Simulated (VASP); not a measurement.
# Ga7P7H12 in VASP: single point with PBE

Aim: the single point of Ga7P7H12 with PBE.

Program: VASP 6.6.1. These are calculated values, not measurements. Logs are shortened: lines on timing, memory, paths and dates and some standing lists are left out, and cuts for length are marked.

## 1. The cell of the first run

The cell holds a wire or tube with vacuum around it, 26 atoms: a = 19.300 Å, b = 19.200 Å, c = 3.893 Å, α = 90.00°, β = 90.00°, γ = 90.00°.

## 2. Single point, PBE

Input file INCAR:

```
ALGO = Normal
EDIFF = 1E-7
ENCUT = 520
GGA = PE
ISIF = 2
ISMEAR = 0
LASPH = T
LCHARG = F
LREAL = Auto
LWAVE = F
NBANDS = 88
NELM = 80
PREC = Accurate
SIGMA = 0.05
```

Input file KPOINTS:

```
k-points
0
Gamma
  1 1 9
```

Input file POSCAR:

```
Ga7P7H12
1.0
   19.3000000000      0.0000000000      0.0000000000
    0.0000000000     19.2000000000      0.0000000000
    0.0000000000      0.0000000000      3.8926748946
Ga P H
7 7 12
Direct
    0.5000000000      0.5000000000      0.0000000000
    0.3991535001      0.6433612924      0.5000000000
    0.3991535001      0.3566387076      0.5000000000
    0.6008464999      0.6433612924      0.5000000000
    0.6008464999      0.3566387076      0.5000000000
    0.2983070003      0.5000000000      0.0000000000
    0.7016929997      0.5000000000      0.0000000000
    0.5000000000      0.5716806462      0.5000000000
    0.5000000000      0.2849580613      0.5000000000
    0.6008464999      0.4283193538      0.0000000000
    0.3991535001      0.7150419387      0.0000000000
    0.3991535001      0.4283193538      0.0000000000
    0.2983070003      0.5716806462      0.5000000000
    0.7016929997      0.5716806462      0.5000000000
    0.5000000000      0.2422581977      0.2021520737
    0.5000000000      0.2422581977      0.7978479263
    0.3327338301      0.3094282949      0.5000000000
    0.6008464999      0.6905717051      0.1706892646
    0.6008464999      0.6905717051      0.8293107354
    0.6672661699      0.3094282949      0.5000000000
    0.4592273418      0.7577418023      0.0000000000
    0.3390796584      0.7577418023      0.0000000000
    0.2318873302      0.4527895874      0.0000000000
    0.7681126698      0.4527895874      0.0000000000
    0.2382331586      0.6143805099      0.5000000000
    0.7617668414      0.6143805099      0.5000000000
```

Potentials or basis: VASP PAW PBE potentials, release 64 (Ga_d, P, H).

Command:

```
$ cat potpaw_PBE.64/Ga_d/POTCAR potpaw_PBE.64/P/POTCAR potpaw_PBE.64/H/POTCAR > POTCAR
$ mpirun -np 1 vasp_std > vasp.out
```

OUTCAR:

```text
EDIFF = 1E-7
   ENCUT = 520
   GGA = PE
   ISIF = 2
   ISMEAR = 0
   LASPH = T
   LREAL = Auto
   NELM = 80
   PREC = Accurate

 ion  position               nearest neighbor table
   1  0.500  0.500  0.000-   8 2.38   8 2.38  12 2.38  10 2.38
   2  0.399  0.643  0.500-  13 2.38   8 2.38  11 2.38  11 2.38
   3  0.399  0.357  0.500-  17 1.57  12 2.38  12 2.38   9 2.38
   4  0.601  0.643  0.500-  18 1.57  19 1.57  14 2.38   8 2.38
   5  0.601  0.357  0.500-  20 1.57  10 2.38  10 2.38   9 2.38
   6  0.298  0.500  0.000-  23 1.57  12 2.38  13 2.38  13 2.38
   7  0.702  0.500  0.000-  24 1.57  10 2.38  14 2.38  14 2.38
   8  0.500  0.572  0.500-   1 2.38   1 2.38   4 2.38   2 2.38
   9  0.500  0.285  0.500-  15 1.42  16 1.42   3 2.38   5 2.38
  10  0.601  0.428  0.000-   7 2.38   5 2.38   5 2.38   1 2.38
  11  0.399  0.715  0.000-  22 1.42  21 1.42   2 2.38   2 2.38
  12  0.399  0.428  0.000-   6 2.38   3 2.38   3 2.38   1 2.38
  13  0.298  0.572  0.500-  25 1.42   2 2.38   6 2.38   6 2.38
  14  0.702  0.572  0.500-  26 1.42   4 2.38   7 2.38   7 2.38
  15  0.500  0.242  0.202-   9 1.42
  16  0.500  0.242  0.798-   9 1.42
  17  0.333  0.309  0.500-   3 1.57
  18  0.601  0.691  0.171-   4 1.57
  19  0.601  0.691  0.829-   4 1.57
  20  0.667  0.309  0.500-   5 1.57
  21  0.459  0.758  0.000-  11 1.42
  22  0.339  0.758  0.000-  11 1.42
  23  0.232  0.453  0.000-   6 1.57
  24  0.768  0.453  0.000-   7 1.57
  25  0.238  0.614  0.500-  13 1.42
  26  0.762  0.614  0.500-  14 1.42

  LATTYP: Found a simple orthorhombic cell.
 ALAT       =     3.8926748946
 B/A-ratio  =     4.9323410045
 C/A-ratio  =     4.9580302806

  Lattice vectors:

 A1 = (   0.0000000000,   0.0000000000,  -3.8926748946)
 A2 = (   0.0000000000,  19.2000000000,   0.0000000000)
 A3 = (  19.3000000000,   0.0000000000,   0.0000000000)

Analysis of symmetry for initial positions (statically):
=====================================================================
 Subroutine PRICEL returns:
 Original cell was already a primitive cell.

 Routine SETGRP: Setting up the symmetry group for a
 simple orthorhombic supercell.

 Subroutine GETGRP returns: Found  2 space group operations
 (whereof  2 operations were pure point group operations)
 out of a pool of  8 trial point group operations.

The static configuration has the point symmetry C_1h.

Analysis of symmetry for dynamics (positions and initial velocities):
=====================================================================
 Subroutine PRICEL returns:
 Original cell was already a primitive cell.

 Routine SETGRP: Setting up the symmetry group for a
 simple orthorhombic supercell.

 Subroutine GETGRP returns: Found  2 space group operations
 (whereof  2 operations were pure point group operations)
 out of a pool of  8 trial point group operations.

The dynamic configuration has the point symmetry C_1h.

 Subroutine INISYM returns: Found  2 space group operations
 (whereof  2 operations are pure point group operations),
 and found     1 'primitive' translations

----------------------------------------------------------------------------------------

                                     Primitive cell

  volume of cell :    1442.4696

  direct lattice vectors                    reciprocal lattice vectors
    19.300000000  0.000000000  0.000000000     0.051813472  0.000000000  0.000000000
     0.000000000 19.200000000  0.000000000     0.000000000  0.052083333  0.000000000
     0.000000000  0.000000000  3.892674895     0.000000000  0.000000000  0.256892761

  length of vectors
    19.300000000 19.200000000  3.892674895     0.051813472  0.052083333  0.256892761

  position of ions in fractional coordinates (direct lattice)
     0.500000000  0.500000000  0.000000000
     0.399153500  0.643361292  0.500000000
     0.399153500  0.356638708  0.500000000
     0.600846500  0.643361292  0.500000000
     0.600846500  0.356638708  0.500000000
     0.298307000  0.500000000  0.000000000
[... 18 lines left out ...]
     0.238233159  0.614380510  0.500000000
     0.761766841  0.614380510  0.500000000

  ion indices of the primitive-cell ions
   primitive index   ion index
                 1           1
                 2           2
                 3           3
                 4           4
                 5           5
                 6           6
[... 18 lines left out ...]
                25          25
                26          26

----------------------------------------------------------------------------------------

 KPOINTS: k-points

Automatic generation of k-mesh.
 Grid dimensions read from file:
 generate k-points for:    1    1    9

 Generating k-lattice:

  Cartesian coordinates                     Fractional coordinates (reciprocal lattice)
     0.051813472  0.000000000  0.000000000     1.000000000  0.000000000  0.000000000
     0.000000000  0.052083333  0.000000000     0.000000000  1.000000000  0.000000000
     0.000000000  0.000000000  0.028543640     0.000000000  0.000000000  0.111111111

  Length of vectors
     0.051813472  0.052083333  0.028543640

  Shift w.r.t. Gamma in fractional coordinates (k-lattice)
     0.000000000  0.000000000  0.000000000

 Subroutine IBZKPT returns following result:
 ===========================================

 Found      5 irreducible k-points:

 Following reciprocal coordinates:
            Coordinates               Weight
  0.000000  0.000000  0.000000      1.000000
  0.000000  0.000000  0.111111      2.000000
  0.000000  0.000000  0.222222      2.000000
  0.000000  0.000000  0.333333      2.000000
  0.000000  0.000000  0.444444      2.000000
   k-points           NKPTS =      5   k-points in BZ     NKDIM =      5   number of bands    NBANDS=     88
   number of dos      NEDOS =    301   number of ions     NIONS =     26
   total plane-waves  NPLWV = 622080
   dimension x,y,z NGX =   144 NGY =  144 NGZ =   30
   dimension x,y,z NGXF=   288 NGYF=  288 NGZF=   60
   ions per type =               7   7  12
   NGX,Y,Z   is equivalent  to a cutoff of  12.40, 12.47, 12.81 a.u.
   NGXF,Y,Z  is equivalent  to a cutoff of  24.81, 24.94, 25.62 a.u.
 SYSTEM =  unknown system
   PREC   = accura    normal or accurate (medium, high low for compatibility)
   ISTART =      0    job   : 0-new  1-cont  2-samecut
   ICHARG =      2    charge: 1-file 2-atom 10-const
   ISPIN  =      1    spin polarized calculation?
   LNONCOLLINEAR =      F non collinear calculations
   LSORBIT =      F    spin-orbit coupling
   LASPH  =      T    aspherical Exc in radial PAW
   ENCUT  =  520.0 eV  38.22 Ry    6.18 a.u.  35.89 35.70  7.24*2*pi/ulx,y,z
   NELM   =     80;   NELMIN=  2; NELMDL= -5     # of ELM steps
   EDIFF  = 0.1E-06   stopping-criterion for ELM
   LREAL  =      T    real-space projection
   EDIFFG = 0.1E-05   stopping-criterion for IOM
   NSW    =      0    number of steps for IOM
   IBRION =     -1    ionic relax: 0-MD 1-quasi-New 2-CG
   NFREE  =      0    steps in history (QN), initial steepest desc. (CG)
   ISIF   =      2    stress and relaxation
   ISYM   =      2    0-nonsym 1-usesym 2-fastsym
   POTIM  = 0.5000    time-step for ionic-motion
   TEBEG  =    0.0;   TEEND  =   0.0 temperature during run
   PSTRESS=    0.0 pullay stress
   NELECT =     138.0000    total number of electrons
   NUPDOWN=      -1.0000    fix difference up-down
   EMIN   =  10.00;   EMAX   =-10.00  energy-range for DOS
   EFERMI =   0.00;   METHOD = LEGACY
   ISMEAR =     0;   SIGMA  =   0.05  broadening in eV -4-tet -1-fermi 0-gaus
   EFERMI_NEDOS =   21; number of points for ismear=-14 and -15
   IALGO  =     38    algorithm
   IMIX   =      4    mixing-type and parameters
     AMIX     =   0.40;   BMIX     =  1.00
     AMIX_MAG =   1.60;   BMIX_MAG =  1.00
  volume/ion in A,a.u.               =      55.48       374.39
  Fermi-wavevector in a.u.,A,eV,Ry     =   0.748742  1.414918  7.627628  0.560615
  Thomas-Fermi vector in A             =   1.845101
   LORBIT       =      0    0 simple, 1 ext, 2 COOP (PROOUT), +10 PAW based schemes
   GGA     = PE    functional components
   LHFCALC =     F    Hartree Fock is set to
   AEXX    =    0.0000 exact exchange contribution
   IVDW    =     0    specifies the selected vdW correction
   LEPSILON=     F    determine dielectric tensor
   LRPA    =     F    only Hartree local field effects (RPA)
 non-spin polarized calculation
 Gauss-broadening in eV      SIGMA  =   0.05
  energy-cutoff  :      520.00
  volume of cell :     1442.47
 maximum number of plane-waves:     38892
 NGX is ok and might be reduce to   144

 number of electron     138.0000020 magnetization

 Free energy of the ion-electron system (eV)
  ---------------------------------------------------
  ext. energy  EPLUGINS =         0.00000000
  ---------------------------------------------------
  free energy    TOTEN  =       -99.96340775 eV

  energy without entropy =      -99.95719431  energy(sigma->0) =      -99.96030103

 E-fermi :  -1.1534     XC(G=0):  -2.9847

 val. band max:       -1.1581240328   @ k =   0.0000   0.0000   0.0000
 cond. band min:      -1.1487084491   @ k =   0.0000   0.0000   0.0000
 fundamental gap:      0.0094155837
 Fermi energy:        -1.1534162409

 k-point     1 :       0.0000    0.0000    0.0000
  band No.  band energies     occupation
      1     -17.9286      2.00000
      2     -17.8596      2.00000
      3     -17.8394      2.00000
      4     -17.7774      2.00000
      5     -17.7668      2.00000
      6     -17.3410      2.00000
[... 73 lines left out ...]
     80       0.9071      0.00000
     81       0.9095      0.00000

 k-point     2 :       0.0000    0.0000    0.1111
  band No.  band energies     occupation
      1     -17.9274      2.00000
      2     -17.8630      2.00000
      3     -17.8383      2.00000
      4     -17.7791      2.00000
      5     -17.7659      2.00000
      6     -17.3386      2.00000
[... 73 lines left out ...]
     80       0.8625      0.00000
     81       1.0640      0.00000

 k-point     3 :       0.0000    0.0000    0.2222
  band No.  band energies     occupation
      1     -17.9293      2.00000
      2     -17.8660      2.00000
      3     -17.8359      2.00000
      4     -17.7836      2.00000
      5     -17.7638      2.00000
      6     -17.3367      2.00000
[... 73 lines left out ...]
     80       1.2115      0.00000
     81       1.3098      0.00000

 k-point     4 :       0.0000    0.0000    0.3333
  band No.  band energies     occupation
      1     -17.9385      2.00000
      2     -17.8619      2.00000
      3     -17.8327      2.00000
      4     -17.7887      2.00000
      5     -17.7617      2.00000
      6     -17.3419      2.00000
[... 73 lines left out ...]
     80       1.2994      0.00000
     81       1.3900      0.00000

 k-point     5 :       0.0000    0.0000    0.4444
  band No.  band energies     occupation
      1     -17.9467      2.00000
      2     -17.8573      2.00000
      3     -17.8300      2.00000
      4     -17.7920      2.00000
      5     -17.7603      2.00000
      6     -17.3480      2.00000
[... 73 lines left out ...]
     80       1.3482      0.00000
     81       1.4033      0.00000
 [bands above 81 left out]

------------------------ aborting loop because EDIFF is reached ----------------------------------------

  FORCE on cell =-STRESS in cart. coord.  units (eV):
  Direction    XX          YY          ZZ          XY          YZ          ZX
  --------------------------------------------------------------------------------------
  -------------------------------------------------------------------------------------
  Total       -0.9288259     -0.2866398      7.3178644      0.7762932      0.0000000      0.0000000
  in kB       -1.0316639     -0.3183760      8.1280856      0.8622430      0.0000000      0.0000000
  external PRESSURE =       2.2593485 kB  Pullay stress =       0.0000000 kB

 VOLUME and BASIS-vectors are now :
 -----------------------------------------------------------------------------
  energy-cutoff  :      520.00
  volume of cell :     1442.47
      direct lattice vectors                 reciprocal lattice vectors
    19.300000000  0.000000000  0.000000000     0.051813472  0.000000000  0.000000000
     0.000000000 19.200000000  0.000000000     0.000000000  0.052083333  0.000000000
     0.000000000  0.000000000  3.892674895     0.000000000  0.000000000  0.256892761

 POSITION                                       TOTAL-FORCE (eV/Angst)
 -----------------------------------------------------------------------------------
      9.65000      9.60000      0.00000        -0.124670     -0.176576      0.000000
      7.70366     12.35254      1.94634         0.287878     -0.354103      0.000000
      7.70366      6.84746      1.94634        -0.974794      0.000964      0.000000
     11.59634     12.35254      1.94634         0.300003      0.800329      0.000000
     11.59634      6.84746      1.94634         0.933809      0.101214      0.000000
      5.75733      9.60000      0.00000        -0.365291     -0.591973      0.000000
[... 18 lines left out ...]
      4.59790     11.79611      1.94634        -0.047489      0.009097      0.000000
     14.70210     11.79611      1.94634        -0.030035     -0.016202      0.000000
 -----------------------------------------------------------------------------------
    total drift:                               -0.003187     -0.020504     -0.000000

  FREE ENERGIE OF THE ION-ELECTRON SYSTEM (eV)
  ---------------------------------------------------
  free  energy   TOTEN  =       -99.9634077537 eV

  energy  without entropy=      -99.9571943096  energy(sigma->0) =      -99.96030103
```

It took 37 min on 1 thread of Intel Xeon Platinum 8488C (Sapphire Rapids), shared host; peak memory 1.4 GiB.

Results:

```yaml
Free_energy: -99.9634 eV
Largest_force: 0.995 eV/Å
Band_gap_on_the_k_mesh: 0.01 eV
```

Forces on the atoms (eV/Å):
```
Ga  -0.125 -0.177  0.000
Ga   0.288 -0.354  0.000
Ga  -0.975  0.001  0.000
Ga   0.300  0.800  0.000
Ga   0.934  0.101  0.000
Ga  -0.365 -0.592  0.000
Ga   0.882 -0.156  0.000
P   -0.128  0.093  0.000
P    0.017  0.995  0.000
P   -0.619  0.185  0.000
P   -0.017 -0.583  0.000
P    0.487  0.180  0.000
P    0.607  0.163  0.000
P   -0.895 -0.350  0.000
H   -0.021 -0.345  0.514
H   -0.021 -0.345 -0.514
H    0.038 -0.067  0.000
H   -0.099 -0.042  0.240
H   -0.099 -0.042 -0.240
H   -0.075 -0.054  0.000
H   -0.288  0.232  0.000
H    0.295  0.301  0.000
H   -0.018  0.141  0.000
H   -0.025 -0.078  0.000
H   -0.047  0.009  0.000
H   -0.030 -0.016  0.000
```

Levels at points of the mesh, in eV from the valence-band top:
```
           k point  band 67  band 68  band 69  band 70  band 71  band 72
(0.00, 0.00, 0.00)    -2.32    -2.18     0.00     0.01     0.32     0.52
```
